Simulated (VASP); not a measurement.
# TaN (P-6m2) in VASP: notebook

Runs on TaN. Level: PBE. Tasks: single point.

Program: VASP 6.6.1. These are calculated values, not measurements. Logs are shortened: lines on timing, memory, paths and dates and some standing lists are left out, and cuts for length are marked.

## 1. The cell of the first run

It takes space group P-6m2 (No. 187, hexagonal). The conventional cell has a = 2.957 Å, b = 2.957 Å, c = 2.902 Å, α = 90.00°, β = 90.00°, γ = 120.00°. Ta (site symmetry -6m2) has 6 N at 2.24 Å and 8 Ta at 2.90 to 2.96 Å within 3.0 Å. Within 3.0 Å of N (site symmetry -6m2) lie 6 Ta at 2.24 Å and 8 N at 2.90 to 2.96 Å.

## 2. Single point, PBE, collinear spin (10.99 Å³/atom)

The input, INCAR:

```
ALGO = Normal
EDIFF = 1E-7
ENCUT = 520
GGA = PE
ISIF = 2
ISMEAR = -1
ISPIN = 2
LASPH = True
LCHARG = True
LELF = True
LMAXMIX = 4
LORBIT = 11
LREAL = False
LVHAR = True
LWAVE = False
MAGMOM = 2 0
NBANDS = 19
NELM = 150
PREC = Accurate
SIGMA = 0.05
```

The input, KPOINTS:

```
k-points
0
Gamma
  18 18 16
```

The input, POSCAR:

```
TaN
1.0
    2.9574563715      0.0000000000      0.0000000000
   -1.4787281858      2.5612323483      0.0000000000
    0.0000000000      0.0000000000      2.9020932717
Ta N
1 1
Direct
    0.3333333333      0.6666666667      0.5000000000
    0.0000000000      0.0000000000      0.0000000000
```

Potentials or basis: VASP PAW PBE potentials, release 64 (Ta_pv, N).

Command:

```sh
$ cat potpaw_PBE.64/Ta_pv/POTCAR potpaw_PBE.64/N/POTCAR > POTCAR
$ mpirun -np 1 vasp_std > vasp.out
```

OUTCAR:

```text
EDIFF = 1E-7
   ENCUT = 520
   GGA = PE
   ISIF = 2
   ISMEAR = -1
   ISPIN = 2
   LASPH = True
   LORBIT = 11
   LREAL = False
   NELM = 150
   PREC = Accurate

 ion  position               nearest neighbor table
   1  0.333  0.667  0.500-   2 2.24   2 2.24   2 2.24   2 2.24   2 2.24   2 2.24
   2  0.000  0.000  0.000-   1 2.24   1 2.24   1 2.24   1 2.24   1 2.24   1 2.24

  LATTYP: Found a hexagonal cell.
 ALAT       =     2.9574563715
 C/A-ratio  =     0.9812801635

  Lattice vectors:

 A1 = (   2.9574563715,   0.0000000000,   0.0000000000)
 A2 = (  -1.4787281858,   2.5612323483,   0.0000000000)
 A3 = (   0.0000000000,   0.0000000000,   2.9020932717)

Analysis of symmetry for initial positions (statically):
=====================================================================
 Subroutine PRICEL returns:
 Original cell was already a primitive cell.

 Routine SETGRP: Setting up the symmetry group for a
 hexagonal supercell.

 Subroutine GETGRP returns: Found 12 space group operations
 (whereof 12 operations were pure point group operations)
 out of a pool of 24 trial point group operations.

The static configuration has the point symmetry D_3h.

Analysis of symmetry for dynamics (positions and initial velocities):
=====================================================================
 Subroutine PRICEL returns:
 Original cell was already a primitive cell.

 Routine SETGRP: Setting up the symmetry group for a
 hexagonal supercell.

 Subroutine GETGRP returns: Found 12 space group operations
 (whereof 12 operations were pure point group operations)
 out of a pool of 24 trial point group operations.

The dynamic configuration has the point symmetry D_3h.

Analysis of structural, dynamic, and magnetic symmetry:
=====================================================================
 Subroutine PRICEL returns:
 Original cell was already a primitive cell.

 Routine SETGRP: Setting up the symmetry group for a
 hexagonal supercell.

 Subroutine GETGRP returns: Found 12 space group operations
 (whereof 12 operations were pure point group operations)
 out of a pool of 24 trial point group operations.

The overall configuration has the point symmetry D_3h.

 Subroutine INISYM returns: Found 12 space group operations
 (whereof 12 operations are pure point group operations),
 and found     1 'primitive' translations

----------------------------------------------------------------------------------------
[... 115 lines left out ...]
  Fermi-wavevector in a.u.,A,eV,Ry     =   1.472613  2.782835 29.505440  2.168589
  Thomas-Fermi vector in A             =   2.587606
   LORBIT       =     11    0 simple, 1 ext, 2 COOP (PROOUT), +10 PAW based schemes
   GGA     = PE    functional components
   LHFCALC =     F    Hartree Fock is set to
   AEXX    =    0.0000 exact exchange contribution
   IVDW    =     0    specifies the selected vdW correction
   LEPSILON=     F    determine dielectric tensor
   LRPA    =     F    only Hartree local field effects (RPA)
 spin polarized calculation
  energy-cutoff  :      520.00
  volume of cell :       21.98
 maximum number of plane-waves:       617
 NGX is ok and might be reduce to    24

 number of electron      16.0000001 magnetization      -0.0000398

 number of electron      16.0000001 magnetization       0.0000052

 Free energy of the ion-electron system (eV)
  ---------------------------------------------------
  ext. energy  EPLUGINS =         0.00000000
  ---------------------------------------------------
  free energy    TOTEN  =       -22.44594685 eV

  energy without entropy =      -22.44545538  energy(sigma->0) =      -22.44570112

 E-fermi :   8.0352     XC(G=0): -13.2372

 val. band max:        7.9956115361   @ k =   0.0000   0.0000   0.4375
 cond. band min:       8.0725209195   @ k =   0.0556   0.0000   0.5000
 fundamental gap:      0.0769093833
 Fermi energy:         8.0351926426

 spin component 1

 k-point     1 :       0.0000    0.0000    0.0000
  band No.  band energies     occupation
      1     -26.8583      1.00000
      2     -26.6049      1.00000
      3     -26.6049      1.00000
      4      -9.5821      1.00000
      5       3.5709      1.00000
      6       3.5709      1.00000
[... 517 lines left out ...]
     18      27.0718      0.00000
     19      30.5548      0.00000

 [... further k-points ...]

 spin component 2

 k-point     1 :       0.0000    0.0000    0.0000
  band No.  band energies     occupation
      1     -26.8583      1.00000
      2     -26.6049      1.00000
      3     -26.6049      1.00000
      4      -9.5821      1.00000
      5       3.5709      1.00000
      6       3.5709      1.00000
[... 517 lines left out ...]
     18      27.0718      0.00000
     19      30.5547      0.00000

 [... further k-points ...]

------------------------ aborting loop because EDIFF is reached ----------------------------------------

  FORCE on cell =-STRESS in cart. coord.  units (eV):
  Direction    XX          YY          ZZ          XY          YZ          ZX
  --------------------------------------------------------------------------------------
  -------------------------------------------------------------------------------------
  Total       -0.2266273     -0.2266273     -0.1537878      0.0000000      0.0000000      0.0000000
  in kB      -16.5174929    -16.5174929    -11.2086632      0.0000000      0.0000000      0.0000000
  external PRESSURE =     -14.7478830 kB  Pullay stress =       0.0000000 kB

 VOLUME and BASIS-vectors are now :
 -----------------------------------------------------------------------------
  energy-cutoff  :      520.00
  volume of cell :       21.98
      direct lattice vectors                 reciprocal lattice vectors
     2.957456372  0.000000000  0.000000000     0.338128403  0.195218525  0.000000000
    -1.478728186  2.561232348  0.000000000     0.000000000  0.390437049  0.000000000
     0.000000000  0.000000000  2.902093272     0.000000000  0.000000000  0.344578863

 POSITION                                       TOTAL-FORCE (eV/Angst)
 -----------------------------------------------------------------------------------
     -0.00000      1.70749      1.45105         0.000000      0.000000      0.000000
      0.00000      0.00000      0.00000        -0.000000     -0.000000      0.000000
 -----------------------------------------------------------------------------------
    total drift:                                0.000000     -0.000000     -0.000000

  FREE ENERGIE OF THE ION-ELECTRON SYSTEM (eV)
  ---------------------------------------------------
  free  energy   TOTEN  =       -22.4459468526 eV

  energy  without entropy=      -22.4454553838  energy(sigma->0) =      -22.44570112

 total charge

# of ion       s       p       d       tot
------------------------------------------
    1        0.300   6.253   2.399   8.952
    2        1.228   2.492   0.000   3.720
--------------------------------------------------
tot          1.528   8.745   2.399  12.672

 magnetization (x)

# of ion       s       p       d       tot
------------------------------------------
    1       -0.000  -0.000  -0.000  -0.000
    2        0.000   0.000   0.000   0.000
--------------------------------------------------
tot          0.000   0.000  -0.000  -0.000
```

OSZICAR:

```text
N       E                     dE             d eps       ncg     rms          rms(c)
DAV:   1     0.102064756067E+03    0.10206E+03   -0.83711E+03 25324   0.890E+02
DAV:   2    -0.211091773534E+02   -0.12317E+03   -0.11561E+03 28621   0.271E+02
DAV:   3    -0.245093753599E+02   -0.34002E+01   -0.33612E+01 29850   0.408E+01
DAV:   4    -0.245203763717E+02   -0.11001E-01   -0.10999E-01 28411   0.250E+00
DAV:   5    -0.245204019834E+02   -0.25612E-04   -0.25611E-04 28087   0.120E-01    0.238E+01
DAV:   6    -0.225363719857E+02    0.19840E+01   -0.22734E+00 28304   0.188E+01    0.993E+00
DAV:   7    -0.224786695984E+02    0.57702E-01   -0.38702E-01 26172   0.515E+00    0.694E+00
DAV:   8    -0.224616191250E+02    0.17050E-01   -0.86879E-02 26973   0.245E+00    0.199E+00
DAV:   9    -0.224466529481E+02    0.14966E-01   -0.43776E-03 27069   0.524E-01    0.403E-01
DAV:  10    -0.224459662127E+02    0.68674E-03   -0.13698E-03 27660   0.290E-01    0.164E-01
DAV:  11    -0.224460614493E+02   -0.95237E-04   -0.23304E-04 26950   0.141E-01    0.635E-02
DAV:  12    -0.224459753584E+02    0.86091E-04   -0.25761E-05 27231   0.569E-02    0.263E-02
DAV:  13    -0.224459476076E+02    0.27751E-04   -0.18432E-06 26949   0.151E-02    0.130E-02
DAV:  14    -0.224459467016E+02    0.90606E-06   -0.45988E-07 27108   0.587E-03    0.315E-03
DAV:  15    -0.224459468217E+02   -0.12016E-06   -0.32027E-08 16301   0.176E-03    0.860E-04
DAV:  16    -0.224459468526E+02   -0.30877E-07   -0.52698E-09 13425   0.592E-04
   1 F= -.22445947E+02 E0= -.22445701E+02  d E =-.491469E-03  mag=     0.0000
```

stdout:

```text
POSCAR found type information on POSCAR TaN
 POSCAR found :  2 types and       2 ions
 scaLAPACK will be used
 LDA part: xc-table for (Slater+PW92), standard interpolation
 POSCAR, INCAR and KPOINTS ok, starting setup
 FFT: planning ... GRIDC
 FFT: planning ... GRID_SOFT
 FFT: planning ... GRID
 WAVECAR not read
 entering main loop
```

Wall time 5.4 min (1 thread of Intel Xeon 8259CL, shared host); peak memory 0.32 GiB.

Results:

* Free energy: -22.4459 eV
* Pressure: -1.5 GPa
* Band gap on the k mesh: zero (filled and empty bands overlap)
* Net moment: 0.00 μB per cell
* Valence electrons inside the program's atomic spheres: Ta 8.95; N 3.72

Caveat: spin-orbit coupling is left out, which moves the levels of the heavy elements.

[end of part 1 of 2]

The gap in the log of VASP goes by the Fermi energy; the results here count the filled bands.